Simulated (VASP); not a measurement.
MgSe, 2 atoms in the cell. It takes space group I-4m2 (No. 119, tetragonal). Conventional cell: a = 4.156 Å, b = 4.156 Å, c = 5.973 Å, α = 90.00°, β = 90.00°, γ = 90.00°. Mg (site symmetry -4m2) has 4 Se at 2.56 Å within 3.4 Å. Se (site symmetry -4m2) has 4 Mg at 2.56 Å within 3.4 Å.  This cell differs from its parent crystal: strained cell.

```yaml
Program: VASP 6.6.1
Task: single point
Functional: PBEsol
Potentials_or_basis: VASP PAW PBE potentials, release 64 (Mg, Se)
Cutoff: 600 eV
k_mesh: 6 × 6 × 6
Occupations: gaussian, width 0.02 eV
Spin: no spin polarisation
Dipole_correction: no
Further_INCAR_settings: ALGO = Normal; EDIFF = 1e-06; NBANDS = 11
```

Potentials or basis: VASP PAW PBE potentials, release 64 (Mg, Se).

Launch:

```bash
$ cat potpaw_PBE.64/Mg/POTCAR potpaw_PBE.64/Se/POTCAR > POTCAR
$ mpirun -np 1 vasp_std > vasp.out
```

Hardware: 1 thread of Intel Xeon 8259CL, on a shared host.

Task: Estimate the wall time of this run.

Result: It took 27 s on 1 thread of Intel Xeon 8259CL, with other jobs on the host, peak memory 0.18 GiB. Counts: scf iterations 12, k points 30.
